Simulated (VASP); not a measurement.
# KTaO3 (Pm-3m) in VASP: a series of runs

KTaO3 is run at these levels: LDA, PBEsol, r2SCAN; tasks: electric field gradients.

All numbers are computed with VASP 6.6.1; they aren't measurements. Logs are shortened: lines on timing, memory, paths and dates and some standing lists are left out, and cuts for length are marked.

## 1. The cell of the first run

Symmetry: Pm-3m, No. 221, cubic system. Conventional cell: a = 3.988 Å, b = 3.988 Å, c = 3.988 Å, α = 90.00°, β = 90.00°, γ = 90.00°. Within 3.7 Å of K (site symmetry m-3m) lie 12 O at 2.82 Å and 8 Ta at 3.45 Å. Within 2.6 Å of Ta (site symmetry m-3m) lie 6 O at 1.99 Å. O (site symmetry 4/mmm) has 2 Ta at 1.99 Å within 2.6 Å.

## 2. Electric field gradients, LDA

File INCAR:

```
PREC     = Accurate       # precision mode
ENCUT    = 520            # plane-wave cutoff, eV
EDIFF    = 1E-8           # SCF threshold, eV
ISMEAR   = -1             # smearing method
SIGMA    = 0.02           # smearing width, eV
LREAL    = False          # projectors in reciprocal space
LASPH    = True           # aspherical terms in the spheres
NELM     = 120            # most SCF steps
ALGO     = Normal         # electronic algorithm
ISIF     = 2              # what is computed and relaxed
LWAVE    = False          # write WAVECAR
LCHARG   = False          # write CHGCAR
LEFG     = True         
NBANDS   = 27             # bands
GGA_COMPAT= False
```

File KPOINTS:

```
Automatic mesh
0
Gamma
  6 6 6
```

File POSCAR:

```
KTaO3
1.0
    3.9883000000      0.0000000000      0.0000000000
    0.0000000000      3.9883000000      0.0000000000
    0.0000000000      0.0000000000      3.9883000000
K Ta O
1 1 3
Direct
    0.5000000000      0.5000000000      0.5000000000
    0.0000000000      0.0000000000      0.0000000000
    0.5000000000      0.0000000000      0.0000000000
    0.0000000000      0.5000000000      0.0000000000
    0.0000000000      0.0000000000      0.5000000000
```

Potentials or basis: VASP PAW LDA potentials, release 64 (K_sv, Ta_pv, O).

Launch:

```console
cat potpaw_LDA.64/K_sv/POTCAR potpaw_LDA.64/Ta_pv/POTCAR potpaw_LDA.64/O/POTCAR > POTCAR
mpirun -np 1 vasp_std > vasp.out
```

OUTCAR:

```text
PREC = Accurate
   ENCUT = 520
   EDIFF = 1E-8
   ISMEAR = -1
   LREAL = False
   LASPH = True
   NELM = 120
   ISIF = 2

 ion  position               nearest neighbor table
   1  0.500  0.500  0.500-   3 2.82   4 2.82   5 2.82   3 2.82   4 2.82   3 2.82   5 2.82   3 2.82
                             4 2.82   5 2.82   4 2.82   5 2.82   2 3.45   2 3.45   2 3.45   2 3.45
   2  0.000  0.000  0.000-   3 1.99   4 1.99   5 1.99   5 1.99   4 1.99   3 1.99   1 3.45   1 3.45
                             1 3.45   1 3.45   1 3.45   1 3.45   1 3.45   1 3.45
   3  0.500  0.000  0.000-   2 1.99   2 1.99   1 2.82   1 2.82   1 2.82   1 2.82
   4  0.000  0.500  0.000-   2 1.99   2 1.99   1 2.82   1 2.82   1 2.82   1 2.82
   5  0.000  0.000  0.500-   2 1.99   2 1.99   1 2.82   1 2.82   1 2.82   1 2.82

  LATTYP: Found a simple cubic cell.
 ALAT       =     3.9883000000

  Lattice vectors:

 A1 = (   3.9883000000,   0.0000000000,   0.0000000000)
 A2 = (   0.0000000000,   3.9883000000,   0.0000000000)
 A3 = (   0.0000000000,   0.0000000000,   3.9883000000)

Analysis of symmetry for initial positions (statically):
=====================================================================
 Subroutine PRICEL returns:
 Original cell was already a primitive cell.

 Routine SETGRP: Setting up the symmetry group for a
 simple cubic supercell.

 Subroutine GETGRP returns: Found 48 space group operations
 (whereof 48 operations were pure point group operations)
 out of a pool of 48 trial point group operations.

The static configuration has the point symmetry O_h .

Analysis of symmetry for dynamics (positions and initial velocities):
=====================================================================
 Subroutine PRICEL returns:
 Original cell was already a primitive cell.

 Routine SETGRP: Setting up the symmetry group for a
 simple cubic supercell.

 Subroutine GETGRP returns: Found 48 space group operations
 (whereof 48 operations were pure point group operations)
 out of a pool of 48 trial point group operations.

The dynamic configuration has the point symmetry O_h .

 Subroutine INISYM returns: Found 48 space group operations
 (whereof 48 operations are pure point group operations),
 and found     1 'primitive' translations

----------------------------------------------------------------------------------------

[... 147 lines left out ...]

 k-point     1 :       0.0000    0.0000    0.0000
  band No.  band energies     occupation
      1     -32.3902      2.00000
      2     -32.3902      2.00000
      3     -32.3902      2.00000
      4     -25.3505      2.00000
      5     -15.7347      2.00000
      6     -14.9955      2.00000
[... 589 lines left out ...]
     26      12.0138      0.00000
     27      13.6163      0.00000

------------------------ aborting loop because EDIFF is reached ----------------------------------------

  FORCE on cell =-STRESS in cart. coord.  units (eV):
  Direction    XX          YY          ZZ          XY          YZ          ZX
  --------------------------------------------------------------------------------------
  -------------------------------------------------------------------------------------
  Total       -1.7563885     -1.7563885     -1.7563885      0.0000000      0.0000000     -0.0000000
  in kB      -44.3575656    -44.3575656    -44.3575656      0.0000000      0.0000000     -0.0000000
  external PRESSURE =     -44.3575656 kB  Pullay stress =       0.0000000 kB

 VOLUME and BASIS-vectors are now :
 -----------------------------------------------------------------------------
  energy-cutoff  :      520.00
  volume of cell :       63.44
      direct lattice vectors                 reciprocal lattice vectors
     3.988300000  0.000000000  0.000000000     0.250733395  0.000000000  0.000000000
     0.000000000  3.988300000  0.000000000     0.000000000  0.250733395  0.000000000
     0.000000000  0.000000000  3.988300000     0.000000000  0.000000000  0.250733395

 POSITION                                       TOTAL-FORCE (eV/Angst)
 -----------------------------------------------------------------------------------
      1.99415      1.99415      1.99415         0.000000      0.000000      0.000000
      0.00000      0.00000      0.00000         0.000000      0.000000      0.000000
      1.99415      0.00000      0.00000         0.000000      0.000000      0.000000
      0.00000      1.99415      0.00000         0.000000      0.000000      0.000000
      0.00000      0.00000      1.99415         0.000000      0.000000      0.000000
 -----------------------------------------------------------------------------------
    total drift:                                0.000000     -0.000000      0.000000

  FREE ENERGIE OF THE ION-ELECTRON SYSTEM (eV)
  ---------------------------------------------------
  free  energy   TOTEN  =       -45.0406561495 eV

  energy  without entropy=      -45.0406561495  energy(sigma->0) =      -45.04065615

 Electric field gradients (V/A^2)
---------------------------------------------------------------------
 ion       V_xx      V_yy      V_zz      V_xy      V_xz      V_yz
---------------------------------------------------------------------
   1      -0.000    -0.000    -0.000    -0.000     0.000    -0.000
   2      -0.000    -0.000    -0.000     0.000     0.000     0.000
   3      14.884    -7.442    -7.442     0.000     0.000    -0.000
   4      -7.442    14.884    -7.442     0.000     0.000     0.000
   5      -7.442    -7.442    14.884     0.000     0.000     0.000
---------------------------------------------------------------------

 Electric field gradients after diagonalization (V/A^2)
 (convention: |V_zz| > |V_xx| > |V_yy|)
----------------------------------------------------------------------
 ion       V_xx      V_yy      V_zz     asymmetry (V_yy - V_xx)/ V_zz
----------------------------------------------------------------------
   1      -0.000    -0.000    -0.000      -0.494
   2      -0.000    -0.000    -0.000      -0.294
   3      -7.442    -7.442    14.884       0.000
   4      -7.442    -7.442    14.884       0.000
   5      -7.442    -7.442    14.884       0.000
----------------------------------------------------------------------

           NMR quadrupolar parameters

 Cq : quadrupolar parameter    Cq=e*Q*V_zz/h
 eta: asymmetry parameters     (V_yy - V_xx)/ V_zz
 Q  : nuclear electric quadrupole moment in mb (millibarn)
----------------------------------------------------------------------
 ion       Cq(MHz)       eta       Q (mb)
----------------------------------------------------------------------
   1      -0.000      -0.494       1.000
   2      -0.000      -0.294       1.000
   3       0.036       0.000       1.000
   4       0.036       0.000       1.000
   5       0.036       0.000       1.000
----------------------------------------------------------------------
```

stdout:

```text
POSCAR found type information on POSCAR K TaO
 POSCAR found :  3 types and       5 ions
 scaLAPACK will be used
 LDA part: xc-table for (Slater(with rela. corr.)+CA(PZ))
 , standard interpolation
 POSCAR, INCAR and KPOINTS ok, starting setup
 FFT: planning ... GRIDC
 FFT: planning ... GRID_SOFT
 FFT: planning ... GRID
 WAVECAR not read
 entering main loop
ion   1

ion   2

ion   3

ion   4

ion   5
```

Run time: 66 s. Hardware: 1 thread of Intel Xeon 8259CL, shared host; peak memory 0.17 GiB.

Results:

- Free energy: -45.0407 eV
- Pressure: -4.4 GPa
- Band gap on the k mesh: 2.02 eV (least direct gap 2.65 eV)
- Largest electric field gradient by atom: K -0.0; Ta -0.0; O +14.9 V/Å²

Electric field gradients, principal values (V/Å²):
| atom | least | middle | greatest (by size) |
| --- | --- | --- | --- |
| 1 K | 0.000 | 0.000 | 0.000 |
| 2 Ta | 0.000 | 0.000 | 0.000 |
| 3 O | -7.442 | -7.442 | 14.884 |
| 4 O | -7.442 | -7.442 | 14.884 |
| 5 O | -7.442 | -7.442 | 14.884 |

Caveat: the cell stands under tension; without QUAD_EFG the Cq values of the log hold for a quadrupole moment of 1 mb, not for the nuclei; spin-orbit coupling is left out, which moves the levels of the heavy elements.

## 3. Electric field gradients, PBEsol

File INCAR:

```
SYSTEM = KTaO3
  PREC = Accurate
  ENCUT = 520
  EDIFF = 1E-8
  ISMEAR = -1
  SIGMA = 0.02
  LREAL = .FALSE.
  LASPH = .TRUE.
  NELM = 120
  ALGO = Normal
  ISIF = 2
  LWAVE = .FALSE.
  LCHARG = .FALSE.
  GGA = PS
  LEFG = .TRUE.
  NBANDS = 27
  GGA_COMPAT = .FALSE.
```

File KPOINTS:

```
Automatic mesh
0
G
  6 6 6
  0 0 0
```

POSCAR is that of step 2.

Potentials or basis: VASP PAW PBE potentials, release 64 (K_sv, Ta_pv, O).

Launch:

```console
cat potpaw_PBE.64/K_sv/POTCAR potpaw_PBE.64/Ta_pv/POTCAR potpaw_PBE.64/O/POTCAR > POTCAR
mpirun -np 1 vasp_std > vasp.out
```

OUTCAR:

```text
SYSTEM = KTaO3
   PREC = Accurate
   ENCUT = 520
   EDIFF = 1E-8
   ISMEAR = -1
   LREAL = .FALSE.
   LASPH = .TRUE.
   NELM = 120
   ISIF = 2
   GGA = PS

 ion  position               nearest neighbor table
   1  0.500  0.500  0.500-   3 2.82   4 2.82   5 2.82   3 2.82   4 2.82   3 2.82   5 2.82   3 2.82
                             4 2.82   5 2.82   4 2.82   5 2.82   2 3.45   2 3.45   2 3.45   2 3.45
   2  0.000  0.000  0.000-   3 1.99   4 1.99   5 1.99   5 1.99   4 1.99   3 1.99   1 3.45   1 3.45
                             1 3.45   1 3.45   1 3.45   1 3.45   1 3.45   1 3.45
   3  0.500  0.000  0.000-   2 1.99   2 1.99   1 2.82   1 2.82   1 2.82   1 2.82
   4  0.000  0.500  0.000-   2 1.99   2 1.99   1 2.82   1 2.82   1 2.82   1 2.82
   5  0.000  0.000  0.500-   2 1.99   2 1.99   1 2.82   1 2.82   1 2.82   1 2.82

  LATTYP: Found a simple cubic cell.
 ALAT       =     3.9883000000

  Lattice vectors:

 A1 = (   3.9883000000,   0.0000000000,   0.0000000000)
 A2 = (   0.0000000000,   3.9883000000,   0.0000000000)
 A3 = (   0.0000000000,   0.0000000000,   3.9883000000)

Analysis of symmetry for initial positions (statically):
=====================================================================
 Subroutine PRICEL returns:
 Original cell was already a primitive cell.
[... 805 lines left out ...]
    total drift:                                0.000000     -0.000000      0.000000

  FREE ENERGIE OF THE ION-ELECTRON SYSTEM (eV)
  ---------------------------------------------------
  free  energy   TOTEN  =       -42.9201476913 eV

  energy  without entropy=      -42.9201476913  energy(sigma->0) =      -42.92014769

 Electric field gradients (V/A^2)
---------------------------------------------------------------------
 ion       V_xx      V_yy      V_zz      V_xy      V_xz      V_yz
---------------------------------------------------------------------
   1      -0.000    -0.000    -0.000    -0.000     0.000    -0.000
   2      -0.000    -0.000     0.000    -0.000     0.000     0.000
   3      17.978    -8.989    -8.989    -0.000     0.000     0.000
   4      -8.989    17.978    -8.989    -0.000     0.000    -0.000
   5      -8.989    -8.989    17.978    -0.000     0.000    -0.000
---------------------------------------------------------------------

 Electric field gradients after diagonalization (V/A^2)
 (convention: |V_zz| > |V_xx| > |V_yy|)
----------------------------------------------------------------------
 ion       V_xx      V_yy      V_zz     asymmetry (V_yy - V_xx)/ V_zz
----------------------------------------------------------------------
   1      -0.000    -0.000    -0.000      -0.047
   2      -0.000    -0.000     0.000       0.166
   3      -8.989    -8.989    17.978       0.000
   4      -8.989    -8.989    17.978       0.000
   5      -8.989    -8.989    17.978       0.000
----------------------------------------------------------------------

           NMR quadrupolar parameters

 Cq : quadrupolar parameter    Cq=e*Q*V_zz/h
 eta: asymmetry parameters     (V_yy - V_xx)/ V_zz
 Q  : nuclear electric quadrupole moment in mb (millibarn)
----------------------------------------------------------------------
 ion       Cq(MHz)       eta       Q (mb)
----------------------------------------------------------------------
   1      -0.000      -0.047       1.000
   2       0.000       0.166       1.000
   3       0.043       0.000       1.000
   4       0.043       0.000       1.000
   5       0.043       0.000       1.000
----------------------------------------------------------------------
```

It took 80 s on 1 thread of Intel Xeon 8259CL, shared host; peak memory 0.19 GiB.

Results:

* Free energy: -42.9201 eV
* Pressure: 0.3 GPa
* Band gap on the k mesh: 2.08 eV (least direct gap 2.71 eV)
* Largest electric field gradient by atom: K -0.0; Ta -0.0; O +18.0 V/Å²

Electric field gradients, principal values (V/Å²):
```csv
atom,least,middle,greatest (by size)
1 K,0.000,0.000,0.000
2 Ta,0.000,0.000,0.000
3 O,-8.989,-8.989,17.978
4 O,-8.989,-8.989,17.978
5 O,-8.989,-8.989,17.978
```

Caveat: without QUAD_EFG the Cq values of the log hold for a quadrupole moment of 1 mb, not for the nuclei; the PAW data sets were made with another functional, which shifts forces and pressure a little; spin-orbit coupling is left out, which moves the levels of the heavy elements.

## 4. Electric field gradients, r2SCAN

POSCAR is that of step 3.

File INCAR.step1:

```
ALGO = Normal
EDIFF = 1E-5
ENCUT = 580
GGA = PE
GGA_COMPAT = False
ISMEAR = -1
LASPH = True
LCHARG = False
LREAL = False
LWAVE = True
NBANDS = 27
NELM = 120
PREC = Accurate
SIGMA = 0.02
```

File INCAR.step2:

```
ALGO = Normal
EDIFF = 1E-8
ENCUT = 580
GGA_COMPAT = False
ISIF = 2
ISMEAR = -1
ISTART = 1
LASPH = True
LCHARG = False
LEFG = True
LMIXTAU = True
LREAL = False
LWAVE = False
METAGGA = R2SCAN
NBANDS = 27
NELM = 120
PREC = Accurate
SIGMA = 0.02
```

File KPOINTS:

```
k-points
0
Gamma
  6 6 6
```

Potentials or basis: VASP PAW PBE potentials, release 64 (K_sv, Ta_pv, O).

Launch:

```console
cat potpaw_PBE.64/K_sv/POTCAR potpaw_PBE.64/Ta_pv/POTCAR potpaw_PBE.64/O/POTCAR > POTCAR
cp INCAR.step1 INCAR
mpirun -np 1 vasp_std > vasp.out
cp INCAR.step2 INCAR
mpirun -np 1 vasp_std > vasp.out
```

OUTCAR:

```text
EDIFF = 1E-8
   ENCUT = 580
   ISIF = 2
   ISMEAR = -1
   ISTART = 1
   LASPH = True
   LREAL = False
   METAGGA = R2SCAN
   NELM = 120
   PREC = Accurate

 ion  position               nearest neighbor table
   1  0.500  0.500  0.500-   3 2.82   4 2.82   5 2.82   3 2.82   4 2.82   3 2.82   5 2.82   3 2.82
                             4 2.82   5 2.82   4 2.82   5 2.82   2 3.45   2 3.45   2 3.45   2 3.45
   2  0.000  0.000  0.000-   3 1.99   4 1.99   5 1.99   5 1.99   4 1.99   3 1.99   1 3.45   1 3.45
                             1 3.45   1 3.45   1 3.45   1 3.45   1 3.45   1 3.45
   3  0.500  0.000  0.000-   2 1.99   2 1.99   1 2.82   1 2.82   1 2.82   1 2.82
   4  0.000  0.500  0.000-   2 1.99   2 1.99   1 2.82   1 2.82   1 2.82   1 2.82
[... 834 lines left out ...]
   3      23.432   -11.716   -11.716    -0.000    -0.000     0.000
   4     -11.716    23.432   -11.716     0.000    -0.000    -0.000
   5     -11.716   -11.716    23.432     0.000    -0.000     0.000
---------------------------------------------------------------------

 Electric field gradients after diagonalization (V/A^2)
 (convention: |V_zz| > |V_xx| > |V_yy|)
----------------------------------------------------------------------
 ion       V_xx      V_yy      V_zz     asymmetry (V_yy - V_xx)/ V_zz
----------------------------------------------------------------------
   1      -0.000     0.000    -0.000      -1.654
   2      -0.000    -0.000    -0.000      -0.031
   3     -11.716   -11.716    23.432       0.000
   4     -11.716   -11.716    23.432       0.000
   5     -11.716   -11.716    23.432       0.000
----------------------------------------------------------------------

           NMR quadrupolar parameters

 Cq : quadrupolar parameter    Cq=e*Q*V_zz/h
 eta: asymmetry parameters     (V_yy - V_xx)/ V_zz
 Q  : nuclear electric quadrupole moment in mb (millibarn)
----------------------------------------------------------------------
 ion       Cq(MHz)       eta       Q (mb)
----------------------------------------------------------------------
   1      -0.000      -1.654       1.000
   2      -0.000      -0.031       1.000
   3       0.057       0.000       1.000
   4       0.057       0.000       1.000
   5       0.057       0.000       1.000
----------------------------------------------------------------------
```

OSZICAR.step1:

```text
N       E                     dE             d eps       ncg     rms          rms(c)
DAV:   1     0.340715117657E+03    0.34072E+03   -0.22060E+04  1080   0.153E+03
DAV:   2    -0.285806924989E+02   -0.36930E+03   -0.35907E+03  1270   0.423E+02
DAV:   3    -0.488112894270E+02   -0.20231E+02   -0.20146E+02  1434   0.955E+01
DAV:   4    -0.495898863131E+02   -0.77860E+00   -0.77720E+00  1840   0.122E+01
DAV:   5    -0.495947905522E+02   -0.49042E-02   -0.49033E-02  1364   0.972E-01    0.340E+01
DAV:   6    -0.412689088093E+02    0.83259E+01   -0.34393E+01  1291   0.397E+01    0.130E+01
DAV:   7    -0.410997826671E+02    0.16913E+00   -0.16147E+00  1367   0.839E+00    0.922E+00
DAV:   8    -0.410551011863E+02    0.44681E-01   -0.39944E-01  1318   0.528E+00    0.299E+00
DAV:   9    -0.410361183288E+02    0.18983E-01   -0.35004E-02  1335   0.147E+00    0.481E-01
DAV:  10    -0.410345669460E+02    0.15514E-02   -0.14239E-02  1466   0.763E-01    0.862E-02
DAV:  11    -0.410345439136E+02    0.23032E-04   -0.99390E-04  1438   0.197E-01    0.302E-02
DAV:  12    -0.410345722182E+02   -0.28305E-04   -0.49070E-05  1309   0.599E-02    0.104E-02
DAV:  13    -0.410345760225E+02   -0.38043E-05   -0.59296E-06   953   0.207E-02
   1 F= -.41034576E+02 E0= -.41034576E+02  d E =-.279096E-13
```

It took 4.2 min on 1 thread of Intel Xeon 8259CL, shared host; peak memory 0.21 GiB.

Results:

- Free energy: -87.1697 eV
- Pressure: 1.1 GPa
- Band gap on the k mesh: 2.60 eV (least direct gap 3.25 eV)
- Largest electric field gradient by atom: K -0.0; Ta -0.0; O +23.4 V/Å²

Electric field gradients, principal values (V/Å²):
```csv
atom,least,middle,greatest (by size)
1 K,0.000,0.000,0.000
2 Ta,0.000,0.000,0.000
3 O,-11.716,-11.716,23.432
4 O,-11.716,-11.716,23.432
5 O,-11.716,-11.716,23.432
```

Caveat: without QUAD_EFG the Cq values of the log hold for a quadrupole moment of 1 mb, not for the nuclei; the PAW data sets were made with another functional, which shifts forces and pressure a little; spin-orbit coupling is left out, which moves the levels of the heavy elements. A k mesh can miss the band edges.

(Part 1 of 2 ends here.)
